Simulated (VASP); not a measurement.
# MgMnCoO4 (P1) in VASP: single point with PBE

Aim: the single point of MgMnCoO4 with PBE.

Everything below comes from runs of VASP 6.6.1. Logs are shortened: lines on timing, memory, paths and dates and some standing lists are left out, and cuts for length are marked.

## 1. The cell of the first run

The typed cell holds 7 atoms: a = 2.931 Å, b = 5.218 Å, c = 5.239 Å, α = 74.12°, β = 88.80°, γ = 87.65°.

## 2. Single point, PBE, collinear spin, ferromagnetic start

Contents of INCAR:

```
  PREC = Accurate
  ENCUT = 520
  EDIFF = 1E-6
  ISMEAR = -1
  SIGMA = 0.05
  LREAL = F
  LASPH = T
  NELM = 150
  ALGO = Normal
  ISIF = 2
  LWAVE = F
  LCHARG = F
  ISPIN = 2
  MAGMOM = 2 4 0 0 0 0 0
  LORBIT = 11
  LMAXMIX = 4
  GGA = PE
  NBANDS = 37
  KPAR = 4
```

Contents of KPOINTS:

```
Automatic mesh
0
Gamma
  9 6 5
```

Contents of POSCAR:

```
MgMnCoO4
1.0
    2.9310002060      0.0000000000      0.0000000000
    0.2141127943      5.2136631061      0.0000000000
    0.1098687336      1.4299112562      5.0392798726
Co Mn Mg O
1 1 1 4
Direct
    0.9632079600      0.5779083800      0.5870283800
    0.5069257900      0.9681577600      0.9672239300
    0.4739883500      0.3001481400      0.2911247100
    0.4935918200      0.2867608700      0.6730399900
    0.9913137700      0.1416696700      0.1312262600
    0.0240338200      0.8166876600      0.8198657300
    0.5099655000      0.6799395000      0.2878730000
```

Potentials or basis: VASP PAW PBE potentials, release 64 (Co, Mn_pv, Mg, O).

Command:

```bash
> cat potpaw_PBE.64/Co/POTCAR potpaw_PBE.64/Mn_pv/POTCAR potpaw_PBE.64/Mg/POTCAR potpaw_PBE.64/O/POTCAR > POTCAR
> mpirun -np 4 vasp_std > vasp.out
```

OUTCAR:

```text
PREC = Accurate
   ENCUT = 520
   EDIFF = 1E-6
   ISMEAR = -1
   LREAL = F
   LASPH = T
   NELM = 150
   ISIF = 2
   ISPIN = 2
   LORBIT = 11
   GGA = PE

 ion  position               nearest neighbor table
   1  0.963  0.578  0.587-   6 1.98   7 2.02   4 2.04   4 2.09   7 2.19   3 2.77   3 2.84
   2  0.507  0.968  0.967-   6 1.92   7 1.92   6 1.92   4 1.93   5 2.03   5 2.04   3 2.73
   3  0.474  0.300  0.291-   5 1.98   5 1.98   7 1.98   4 1.98   2 2.73   1 2.77   1 2.84
   4  0.494  0.287  0.673-   2 1.93   3 1.98   1 2.04   1 2.09
   5  0.991  0.142  0.131-   3 1.98   3 1.98   2 2.03   2 2.04
   6  0.024  0.817  0.820-   2 1.92   2 1.92   1 1.98
   7  0.510  0.680  0.288-   2 1.92   3 1.98   1 2.02   1 2.19

  LATTYP: Found a triclinic cell.
 ALAT       =     6.9066395592
 B/A-ratio  =     1.4985262753
 C/A-ratio  =     0.4243742823
 COS(alpha) =     0.0005434582
 COS(beta)  =     0.4092809710
 COS(gamma) =     0.8353258104

  Lattice vectors:

 A1 = (  -2.8267561453,   3.7837518499,  -5.0392798726)
 A2 = (  -0.0056246729,   2.3538405937, -10.0785597452)
 A3 = (  -2.9310002060,   0.0000000000,   0.0000000000)

Analysis of symmetry for initial positions (statically):
=====================================================================
 Subroutine PRICEL returns:
 Original cell was already a primitive cell.

 Routine SETGRP: Setting up the symmetry group for a
 triclinic supercell.

 Subroutine GETGRP returns: Found  1 space group operations
 (whereof  1 operations were pure point group operations)
 out of a pool of  2 trial point group operations.

The static configuration has the point symmetry C_1 .

Analysis of symmetry for dynamics (positions and initial velocities):
=====================================================================
 Subroutine PRICEL returns:
 Original cell was already a primitive cell.

 Routine SETGRP: Setting up the symmetry group for a
 triclinic supercell.

 Subroutine GETGRP returns: Found  1 space group operations
 (whereof  1 operations were pure point group operations)
 out of a pool of  2 trial point group operations.

The dynamic configuration has the point symmetry C_1 .

Analysis of structural, dynamic, and magnetic symmetry:
=====================================================================
 Subroutine PRICEL returns:
 Original cell was already a primitive cell.

 Routine SETGRP: Setting up the symmetry group for a
 triclinic supercell.

 Subroutine GETGRP returns: Found  1 space group operations
 (whereof  1 operations were pure point group operations)
 out of a pool of  2 trial point group operations.

The overall configuration has the point symmetry C_1 .

 Subroutine INISYM returns: Found  1 space group operations
 (whereof  1 operations are pure point group operations),
 and found     1 'primitive' translations

----------------------------------------------------------------------------------------

                                     Primitive cell

  volume of cell :      77.0065

  direct lattice vectors                    reciprocal lattice vectors
     2.931000206  0.000000000  0.000000000     0.341180460 -0.014011473 -0.003462777
     0.214112794  5.213663106  0.000000000     0.000000000  0.191803724 -0.054424900
     0.109868734  1.429911256  5.039279873     0.000000000  0.000000000  0.198441052

  length of vectors
     2.931000206  5.218057807  5.239375819     0.341485606  0.199375872  0.198441052

  position of ions in fractional coordinates (direct lattice)
     0.963207960  0.577908380  0.587028380
     0.506925790  0.968157760  0.967223930
     0.473988350  0.300148140  0.291124710
     0.493591820  0.286760870  0.673039990
     0.991313770  0.141669670  0.131226260
     0.024033820  0.816687660  0.819865730
     0.509965500  0.679939500  0.287873000

  ion indices of the primitive-cell ions
   primitive index   ion index
                 1           1
[... 29 lines left out ...]
 ===========================================

 Found    136 irreducible k-points:

 Following reciprocal coordinates:
            Coordinates               Weight
  0.000000  0.000000  0.000000      1.000000
  0.111111 -0.000000 -0.000000      2.000000
  0.222222 -0.000000 -0.000000      2.000000
  0.333333 -0.000000  0.000000      2.000000
  0.444444 -0.000000 -0.000000      2.000000
  0.000000  0.166667  0.000000      2.000000
[... 16 lines left out ...]
 -0.111111  0.333333  0.000000      2.000000
  0.000000  0.500000  0.000000      1.000000
 [... further k-points ...]
   k-points           NKPTS =    136   k-points in BZ     NKDIM =    136   number of bands    NBANDS=     37
   number of dos      NEDOS =    301   number of ions     NIONS =      7
   total plane-waves  NPLWV =  38400
   dimension x,y,z NGX =    24 NGY =   40 NGZ =   40
   dimension x,y,z NGXF=    48 NGYF=   80 NGZF=   80
   ions per type =               1   1   1   4
   NGX,Y,Z   is equivalent  to a cutoff of  13.61, 12.74, 12.69 a.u.
   NGXF,Y,Z  is equivalent  to a cutoff of  27.23, 25.49, 25.38 a.u.
 SYSTEM =  unknown system
   PREC   = accura    normal or accurate (medium, high low for compatibility)
   ISTART =      0    job   : 0-new  1-cont  2-samecut
   ICHARG =      2    charge: 1-file 2-atom 10-const
   ISPIN  =      2    spin polarized calculation?
   LNONCOLLINEAR =      F non collinear calculations
   LSORBIT =      F    spin-orbit coupling
   LASPH  =      T    aspherical Exc in radial PAW
   ENCUT  =  520.0 eV  38.22 Ry    6.18 a.u.   5.45  9.70  9.74*2*pi/ulx,y,z
   NELM   =    150;   NELMIN=  2; NELMDL= -5     # of ELM steps
   EDIFF  = 0.1E-05   stopping-criterion for ELM
   LREAL  =      F    real-space projection
[... 7 lines left out ...]
   TEBEG  =    0.0;   TEEND  =   0.0 temperature during run
   PSTRESS=    0.0 pullay stress
   NELECT =      48.0000    total number of electrons
   NUPDOWN=      -1.0000    fix difference up-down
   EMIN   =  10.00;   EMAX   =-10.00  energy-range for DOS
   EFERMI =   0.00;   METHOD = LEGACY
   ISMEAR =    -1;   SIGMA  =   0.05  broadening in eV -4-tet -1-fermi 0-gaus
   EFERMI_NEDOS =   21; number of points for ismear=-14 and -15
   IALGO  =     38    algorithm
   IMIX   =      4    mixing-type and parameters
     AMIX     =   0.40;   BMIX     =  1.00
     AMIX_MAG =   1.60;   BMIX_MAG =  1.00
  volume/ion in A,a.u.               =      11.00        74.24
  Fermi-wavevector in a.u.,A,eV,Ry     =   1.398447  2.642682 26.608305  1.955655
  Thomas-Fermi vector in A             =   2.521604
   LORBIT       =     11    0 simple, 1 ext, 2 COOP (PROOUT), +10 PAW based schemes
   GGA     = PE    functional components
   LHFCALC =     F    Hartree Fock is set to
   AEXX    =    0.0000 exact exchange contribution
   IVDW    =     0    specifies the selected vdW correction
   LEPSILON=     F    determine dielectric tensor
   LRPA    =     F    only Hartree local field effects (RPA)
 spin polarized calculation
  energy-cutoff  :      520.00
  volume of cell :       77.01
 maximum number of plane-waves:      2092
 NGX is ok and might be reduce to    24

 number of electron      47.9999994 magnetization       5.9946163

 Free energy of the ion-electron system (eV)
  ---------------------------------------------------
  ext. energy  EPLUGINS =         0.00000000
  ---------------------------------------------------
  free energy    TOTEN  =       -47.97849869 eV

  energy without entropy =      -47.96594273  energy(sigma->0) =      -47.97222071

 E-fermi :   4.6731     XC(G=0): -10.8542

 val. band max:        4.6604564338   @ k =   0.0000   0.5000   0.0000
 cond. band min:       4.6732553614   @ k =   0.0000  -0.1667   0.2000
 fundamental gap:      0.0127989276
 Fermi energy:         4.6730976973

 spin component 1

 k-point     1 :       0.0000    0.0000    0.0000
  band No.  band energies     occupation
      1     -46.1839      1.00000
      2     -46.1334      1.00000
      3     -46.0705      1.00000
      4     -14.7750      1.00000
      5     -13.6865      1.00000
      6     -13.4911      1.00000
[... 925 lines left out ...]
     35      15.6984      0.00000
     36      16.8550      0.00000

 [... further k-points ...]

 spin component 2

 k-point     1 :       0.0000    0.0000    0.0000
  band No.  band energies     occupation
      1     -43.1936      1.00000
      2     -43.1602      1.00000
      3     -43.0196      1.00000
      4     -14.5419      1.00000
      5     -13.4229      1.00000
      6     -13.3463      1.00000
[... 925 lines left out ...]
     35      16.1824      0.00000
     36      17.2527      0.00000

 [... further k-points ...]

 [bands above 36 left out]

------------------------ aborting loop because EDIFF is reached ----------------------------------------

  FORCE on cell =-STRESS in cart. coord.  units (eV):
  Direction    XX          YY          ZZ          XY          YZ          ZX
  --------------------------------------------------------------------------------------
  -------------------------------------------------------------------------------------
  Total       -3.0595156     -1.6309439     -1.4018433     -0.0720888     -0.3826008     -0.1519136
  in kB      -63.6555033    -33.9330043    -29.1663959     -1.4998614     -7.9602955     -3.1606752
  external PRESSURE =     -42.2516345 kB  Pullay stress =       0.0000000 kB

 VOLUME and BASIS-vectors are now :
 -----------------------------------------------------------------------------
  energy-cutoff  :      520.00
  volume of cell :       77.01
      direct lattice vectors                 reciprocal lattice vectors
     2.931000206  0.000000000  0.000000000     0.341180460 -0.014011473 -0.003462777
     0.214112794  5.213663106  0.000000000     0.000000000  0.191803724 -0.054424900
     0.109868734  1.429911256  5.039279873     0.000000000  0.000000000  0.198441052

 POSITION                                       TOTAL-FORCE (eV/Angst)
 -----------------------------------------------------------------------------------
      3.01140      3.85242      2.95820         0.074564      0.075263      0.033543
      1.79936      6.43069      4.87411         0.100489     -0.062093     -0.035870
      1.48551      1.98115      1.46706        -0.023716     -0.134654     -0.113195
      1.58206      2.45746      3.39164        -0.008643      0.054464      0.084292
      2.95029      0.92626      0.66129        -0.026349     -0.078903     -0.050034
      0.33538      5.43027      4.13153        -0.181631      0.034897      0.038800
      1.67192      3.95661      1.45067         0.065285      0.111026      0.042465
 -----------------------------------------------------------------------------------
    total drift:                                0.000637      0.000232     -0.000321

  FREE ENERGIE OF THE ION-ELECTRON SYSTEM (eV)
  ---------------------------------------------------
  free  energy   TOTEN  =       -47.9784986854 eV

  energy  without entropy=      -47.9659427281  energy(sigma->0) =      -47.97222071

 total charge

# of ion       s       p       d       tot
------------------------------------------
    1        0.323   0.395   7.076   7.793
    2        0.316   6.384   4.855  11.556
    3        0.158   0.183   0.080   0.421
    4        1.562   3.444   0.000   5.006
    5        1.552   3.489   0.000   5.042
    6        1.563   3.412   0.000   4.976
    7        1.563   3.437   0.000   5.001
--------------------------------------------------
tot          7.039  20.744  12.011  39.794

 magnetization (x)

# of ion       s       p       d       tot
------------------------------------------
    1        0.012   0.024   2.498   2.534
    2        0.017   0.026   2.694   2.738
    3        0.001  -0.000   0.001   0.002
    4        0.011   0.174   0.000   0.185
    5        0.001   0.037   0.000   0.037
    6        0.005   0.094   0.000   0.099
    7        0.011   0.175   0.000   0.185
--------------------------------------------------
tot          0.059   0.529   5.193   5.781
```

Wall time 9.5 min (4 MPI ranks of Oxide Virtual Turin-like, shared host); peak memory 0.65 GiB.

What came out:

- Free energy: -47.9785 eV
- Pressure: -4.2 GPa
- Largest force: 0.189 eV/Å
- Band gap on the k mesh: 0.02 eV (least direct gap 0.14 eV)
- Net moment: 5.99 μB per cell
- Site moments: Co +2.53; Mn +2.74; Mg +0.00; O +0.18, +0.04, +0.10 (each value once) μB
- Valence electrons inside the program's atomic spheres: Co 7.79; Mn 11.56; Mg 0.42; O 5.01, 5.04, 4.98, 5.00

Forces on the atoms (eV/Å):
```
Co   0.075  0.075  0.034
Mn   0.100 -0.062 -0.036
Mg  -0.024 -0.135 -0.113
O   -0.009  0.054  0.084
O   -0.026 -0.079 -0.050
O   -0.182  0.035  0.039
O    0.065  0.111  0.042
```

Stress tensor (GPa, compression positive):
```
-6.37 -0.15 -0.32
-0.15 -3.39 -0.80
-0.32 -0.80 -2.92
```

Caveat: the cell stands under tension; the smearing spreads over this small gap. A k mesh can miss the band edges.
